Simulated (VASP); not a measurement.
Write the native input for VASP 6.6.1 that does the following.

* Task: single point
* Functional: PBE
* Potentials or basis: VASP PAW PBE potentials, release 64 (Cd, S)
* Cutoff: 500 eV
* k mesh: 12 × 12 × 12
* Occupations: gaussian, width 0.03 eV
* Spin: no spin polarisation
* Dipole correction: no
* Further INCAR settings: ALGO = Normal; EDIFF = 1e-06; NBANDS = 16

The structure of CdS lies in POSCAR:

```
CdS
1.0
    0.0000000000      2.6918115325      2.6918115325
    2.6918115325      0.0000000000      2.6918115325
    2.6918115325      2.6918115325      0.0000000000
Cd S
1 1
Direct
    0.0000000000      0.0000000000      0.0000000000
    0.5000000000      0.5000000000      0.5000000000
```

One way to write it, as run:

INCAR

```
SYSTEM = CdS
ALGO = Normal
EDIFF = 1E-6
ENCUT = 500
GGA = PE
GGA_COMPAT = .FALSE.
ISIF = 2
ISMEAR = 0
LASPH = .TRUE.
LCHARG = .FALSE.
LREAL = .FALSE.
LWAVE = .FALSE.
NBANDS = 16
NELM = 120
PREC = Accurate
SIGMA = 0.03
```

KPOINTS

```
k-points
0
G
  12 12 12
  0 0 0
```

Potentials or basis: VASP PAW PBE potentials, release 64 (Cd, S).

Run with:

```console
$ cat potpaw_PBE.64/Cd/POTCAR potpaw_PBE.64/S/POTCAR > POTCAR
$ mpirun -np 1 vasp_std > vasp.out
```

It gave:

```json
{
  "Pressure": "5.6 GPa",
  "Band gap on the k mesh": "0.25 eV (least direct gap 1.99 eV)"
}
```

Caveat: the cell stands under pressure; semilocal functionals underestimate gaps, and a narrow one can read as zero.

Wall time 32 s on 1 thread of Intel(R) Xeon(R) Platinum 8259CL CPU @ 2.50GHz (Skylake/Cascade Lake), with other jobs on the host, peak memory 0.18 GiB.
